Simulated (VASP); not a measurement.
# Sc in VASP: a series of runs

The runs below take Sc through single point, with LDA.

Everything below comes from runs of VASP 6.6.1. Logs are shortened: lines on timing, memory, paths and dates and some standing lists are left out, and cuts for length are marked.

**1. The cell of the first run**

The typed cell holds 2 atoms: a = 3.309 Å, b = 3.309 Å, c = 5.273 Å, α = 90.00°, β = 90.00°, γ = 120.00°.

**2. Single point, LDA**

INCAR

```
PREC     = Accurate       # precision mode
ENCUT    = 520            # plane-wave cutoff, eV
EDIFF    = 1E-7           # SCF threshold, eV
ISMEAR   = -1             # smearing method
SIGMA    = 0.05           # smearing width, eV
LREAL    = F              # projectors in reciprocal space
LASPH    = T              # aspherical terms in the spheres
NELM     = 60             # most SCF steps
ALGO     = Normal         # electronic algorithm
ISIF     = 2              # what is computed and relaxed
LWAVE    = F              # write WAVECAR
LCHARG   = F              # write CHGCAR
GGA      = CA             # functional
NBANDS   = 18             # bands
```

KPOINTS

```
regular mesh
0
Gamma
  8 8 4
```

POSCAR

```
Sc
1.0
    3.3090000000      0.0000000000      0.0000000000
   -1.6545000000      2.8656780611      0.0000000000
    0.0000000000      0.0000000000      5.2733000000
Sc
2
Direct
    0.1609705491      0.5811106358      0.2500000000
    0.8390294349      0.9188893322      0.7500000000
```

Potentials or basis: VASP PAW LDA potentials, release 64 (Sc_sv).

Started as:

```
$ cat potpaw_LDA.64/Sc_sv/POTCAR > POTCAR
$ mpirun -np 1 vasp_std > vasp.out
```

OUTCAR:

```text
PREC = Accurate
   ENCUT = 520
   EDIFF = 1E-7
   ISMEAR = -1
   LREAL = F
   LASPH = T
   NELM = 60
   ISIF = 2
   GGA = CA

 ion  position               nearest neighbor table
   1  0.161  0.581  0.250-   2 3.24   2 3.24   2 3.25   2 3.25   2 3.28   2 3.28
   2  0.839  0.919  0.750-   1 3.24   1 3.24   1 3.25   1 3.25   1 3.28   1 3.28

  LATTYP: Found a hexagonal cell.
 ALAT       =     3.3090000000
 C/A-ratio  =     1.5936234512

  Lattice vectors:

 A1 = (   3.3090000000,   0.0000000000,   0.0000000000)
 A2 = (  -1.6545000000,   2.8656780611,   0.0000000000)
 A3 = (   0.0000000000,   0.0000000000,   5.2733000000)

Analysis of symmetry for initial positions (statically):
=====================================================================
 Subroutine PRICEL returns:
 Original cell was already a primitive cell.

 Routine SETGRP: Setting up the symmetry group for a
 hexagonal supercell.

 Subroutine GETGRP returns: Found  4 space group operations
 (whereof  1 operations were pure point group operations)
 out of a pool of 24 trial point group operations.

The static configuration has the point symmetry C_1 .
 The point group associated with its full space group is C_2h.

Analysis of symmetry for dynamics (positions and initial velocities):
=====================================================================
 Subroutine PRICEL returns:
 Original cell was already a primitive cell.

 Routine SETGRP: Setting up the symmetry group for a
 hexagonal supercell.

 Subroutine GETGRP returns: Found  4 space group operations
 (whereof  1 operations were pure point group operations)
 out of a pool of 24 trial point group operations.

The dynamic configuration has the point symmetry C_1 .
 The point group associated with its full space group is C_2h.

 Subroutine INISYM returns: Found  4 space group operations
 (whereof  1 operations are pure point group operations),
 and found     1 'primitive' translations

----------------------------------------------------------------------------------------

                                     Primitive cell

  volume of cell :      50.0042

  direct lattice vectors                    reciprocal lattice vectors
     3.309000000  0.000000000  0.000000000     0.302206105  0.174478776  0.000000000
    -1.654500000  2.865678061  0.000000000     0.000000000  0.348957552  0.000000000
     0.000000000  0.000000000  5.273300000     0.000000000  0.000000000  0.189634574

[... 81 lines left out ...]
   ENCUT  =  520.0 eV  38.22 Ry    6.18 a.u.   6.15  6.15  9.80*2*pi/ulx,y,z
   NELM   =     60;   NELMIN=  2; NELMDL= -5     # of ELM steps
   EDIFF  = 0.1E-06   stopping-criterion for ELM
   LREAL  =      F    real-space projection
   EDIFFG = 0.1E-05   stopping-criterion for IOM
   NSW    =      0    number of steps for IOM
   IBRION =     -1    ionic relax: 0-MD 1-quasi-New 2-CG
   NFREE  =      0    steps in history (QN), initial steepest desc. (CG)
   ISIF   =      2    stress and relaxation
   ISYM   =      2    0-nonsym 1-usesym 2-fastsym
   POTIM  = 0.5000    time-step for ionic-motion
   TEBEG  =    0.0;   TEEND  =   0.0 temperature during run
   PSTRESS=    0.0 pullay stress
   NELECT =      22.0000    total number of electrons
   NUPDOWN=      -1.0000    fix difference up-down
   EMIN   =  10.00;   EMAX   =-10.00  energy-range for DOS
   EFERMI =   0.00;   METHOD = LEGACY
   ISMEAR =    -1;   SIGMA  =   0.05  broadening in eV -4-tet -1-fermi 0-gaus
   EFERMI_NEDOS =   21; number of points for ismear=-14 and -15
   IALGO  =     38    algorithm
   IMIX   =      4    mixing-type and parameters
     AMIX     =   0.40;   BMIX     =  1.00
     AMIX_MAG =   1.60;   BMIX_MAG =  1.00
  volume/ion in A,a.u.               =      25.00       168.72
  Fermi-wavevector in a.u.,A,eV,Ry     =   1.245127  2.352948 21.093660  1.550340
  Thomas-Fermi vector in A             =   2.379363
   LORBIT       =      0    0 simple, 1 ext, 2 COOP (PROOUT), +10 PAW based schemes
   GGA     = CA    functional components
   LHFCALC =     F    Hartree Fock is set to
   AEXX    =    0.0000 exact exchange contribution
   IVDW    =     0    specifies the selected vdW correction
   LEPSILON=     F    determine dielectric tensor
   LRPA    =     F    only Hartree local field effects (RPA)
 non-spin polarized calculation
  energy-cutoff  :      520.00
  volume of cell :       50.00
 maximum number of plane-waves:      1387
 NGX is ok and might be reduce to    28

 number of electron      22.0000000 magnetization

 Free energy of the ion-electron system (eV)
  ---------------------------------------------------
  ext. energy  EPLUGINS =         0.00000000
  ---------------------------------------------------
  free energy    TOTEN  =       -13.37824280 eV

  energy without entropy =      -13.34771121  energy(sigma->0) =      -13.36297700

 E-fermi :   3.3856     XC(G=0): -10.0849

 val. band max:        3.3709742279   @ k =   0.1250   0.1250   0.2500
 cond. band min:       3.3973782848   @ k =   0.5000   0.0000   0.5000
 fundamental gap:      0.0264040569
 Fermi energy:         3.3856188843

 k-point     1 :       0.0000    0.0000    0.0000
  band No.  band energies     occupation
      1     -45.4739      2.00000
      2     -45.4087      2.00000
      3     -24.6228      2.00000
      4     -24.3001      2.00000
      5     -24.2946      2.00000
      6     -24.2402      2.00000
[... 481 lines left out ...]
      5     -24.4422      2.00000
      6     -24.3972      2.00000
[... 10 lines left out ...]
     17       7.0174      0.00000
     18       7.1525      0.00000

 [... further k-points ...]

------------------------ aborting loop because EDIFF is reached ----------------------------------------

  FORCE on cell =-STRESS in cart. coord.  units (eV):
  Direction    XX          YY          ZZ          XY          YZ          ZX
  --------------------------------------------------------------------------------------
  -------------------------------------------------------------------------------------
  Total       -1.4793121     -1.4397070     -2.0649391     -0.0464449      0.0000000      0.0000000
  in kB      -47.3984072    -46.1294261    -66.1623902     -1.4881335      0.0000000      0.0000000
  external PRESSURE =     -53.2300745 kB  Pullay stress =       0.0000000 kB

 VOLUME and BASIS-vectors are now :
 -----------------------------------------------------------------------------
  energy-cutoff  :      520.00
  volume of cell :       50.00
      direct lattice vectors                 reciprocal lattice vectors
     3.309000000  0.000000000  0.000000000     0.302206105  0.174478776  0.000000000
    -1.654500000  2.865678061  0.000000000     0.000000000  0.348957552  0.000000000
     0.000000000  0.000000000  5.273300000     0.000000000  0.000000000  0.189634574

 POSITION                                       TOTAL-FORCE (eV/Angst)
 -----------------------------------------------------------------------------------
     -0.42880      1.66528      1.31832         0.045503      0.018824      0.000000
      1.25605      2.63324      3.95498        -0.045503     -0.018824      0.000000
 -----------------------------------------------------------------------------------
    total drift:                                0.000059      0.000000      0.000000

  FREE ENERGIE OF THE ION-ELECTRON SYSTEM (eV)
  ---------------------------------------------------
  free  energy   TOTEN  =       -13.3782428006 eV

  energy  without entropy=      -13.3477112072  energy(sigma->0) =      -13.36297700
```

stdout:

```text
POSCAR found type information on POSCAR Sc
 POSCAR found :  1 types and       2 ions
 scaLAPACK will be used
 LDA part: xc-table for (Slater(with rela. corr.)+CA(PZ))
 , standard interpolation
 POSCAR, INCAR and KPOINTS ok, starting setup
 FFT: planning ... GRIDC
 FFT: planning ... GRID_SOFT
 FFT: planning ... GRID
 WAVECAR not read
 entering main loop
```

Run time: 52 s. Hardware: 1 thread of Intel Xeon 8481C, shared host; peak memory 0.21 GiB.

Results:

| Quantity | Value |
| --- | --- |
| Free energy | -13.3782 eV |
| Pressure | -5.3 GPa |
| Largest force | 0.049 eV/Å |
| Band gap on the k mesh | zero (bands 11 and 12 overlap by 1.32 eV) |

Forces in eV/Å, atoms in the order of the input:
```
Sc   0.046  0.019  0.000
Sc  -0.046 -0.019  0.000
```

Stress tensor (GPa, compression positive):
```
-4.74 -0.15  0.00
-0.15 -4.61  0.00
 0.00  0.00 -6.62
```

Caveat: the cell stands under tension.

**3. Single point, LDA**

INCAR

```
SYSTEM = Sc
ALGO = Normal ; EDIFF = 1E-6
ENCUT = 520 ; GGA = CA
ISIF = 2 ; ISMEAR = -1
LASPH = .True. ; LCHARG = .False.
LREAL = .False. ; LWAVE = .False.
NBANDS = 18 ; NELM = 100
PREC = Accurate ; SIGMA = 0.05
```

KPOINTS

```
k-points
0
Gamma
  8 8 4
  0 0 0
```

POSCAR

```
Sc
1.0
    3.3090000000      0.0000000000      0.0000000000
   -1.6545000000      2.8656780611      0.0000000000
    0.0000000000      0.0000000000      5.2733000000
Sc
2
Direct
    0.3333333262      0.6666666525      0.2500000000
    0.6666666525      1.3333333049      0.7500000000
```

Potentials or basis: VASP PAW LDA potentials, release 64 (Sc_sv).

Started as:

```
$ cat potpaw_LDA.64/Sc_sv/POTCAR > POTCAR
$ mpirun -np 1 vasp_std > vasp.out
```

Wall time 17 s (1 thread of Intel Xeon 8481C, shared host); peak memory 0.16 GiB.

The run converged. Its results:

```
Free energy            : -13.3791 eV
Pressure               : -5.3 GPa
Band gap on the k mesh : zero (bands 11 and 12 overlap by 1.31 eV)
```

Stress tensor (GPa, compression positive):
```
-4.67  0.00  0.00
 0.00 -4.67  0.00
 0.00  0.00 -6.65
```

Levels at points of the mesh, in eV from the Fermi level:
| k point | band 7 | band 8 | band 9 | band 10 | band 11 | band 12 | band 13 | band 14 | band 15 | band 16 |
| --- | --- | --- | --- | --- | --- | --- | --- | --- | --- | --- |
| (0.00, 0.00, 0.00) | -27.62 | -27.60 | -5.06 | -1.68 | 0.51 | 1.52 | 1.52 | 1.64 | 1.93 | 1.93 |
| (0.50, 0.00, 0.00) | -27.70 | -27.67 | -1.58 | -1.04 | -0.70 | -0.26 | 1.18 | 1.34 | 1.71 | 3.67 |
| (0.00, 0.00, 0.50) | -27.65 | -27.65 | -3.58 | -3.58 | 0.85 | 0.85 | 1.47 | 1.47 | 1.47 | 1.47 |
| (0.50, 0.00, 0.50) | -27.70 | -27.70 | -1.47 | -1.47 | 0.04 | 0.04 | 1.26 | 1.26 | 2.32 | 2.32 |

Caveat: the cell stands under tension.

**4. Single point, LDA**

INCAR

```
PREC = Accurate
ENCUT = 520
EDIFF = 1E-6
ISMEAR = -1
SIGMA = 0.05
LREAL = F
LASPH = T
NELM = 100
ALGO = Normal
ISIF = 2
LWAVE = F
LCHARG = F
NBANDS = 18
```

KPOINTS

```
regular mesh
0
Gamma
  8 8 4
```

POSCAR is that of step 3.

Started as:

```
$ cat potpaw_LDA.64/Sc_sv/POTCAR > POTCAR
$ mpirun -np 1 vasp_std > vasp.out
```

Run time: 21 s. Hardware: 1 thread of Intel Xeon 8481C, shared host; peak memory 0.16 GiB.

The run converged. Its results:

- Free energy: -13.3791 eV
- Pressure: -5.3 GPa
- Band gap on the k mesh: zero (bands 11 and 12 overlap by 1.31 eV)

Stress tensor (GPa, compression positive):
```
-4.67  0.00  0.00
 0.00 -4.67  0.00
 0.00  0.00 -6.65
```

Levels at points of the mesh, in eV from the Fermi level:
```csv
k point,band 9,band 10,band 11,band 12,band 13,band 14
"(0.00, 0.00, 0.00)",-5.06,-1.68,0.51,1.52,1.52,1.64
"(0.50, 0.00, 0.00)",-1.58,-1.04,-0.70,-0.26,1.18,1.34
"(0.00, 0.00, 0.50)",-3.58,-3.58,0.85,0.85,1.47,1.47
"(0.50, 0.00, 0.50)",-1.47,-1.47,0.04,0.04,1.26,1.26
```

Caveat: the cell stands under tension.

The gap in the log of VASP goes by the Fermi energy; the results here count the filled bands.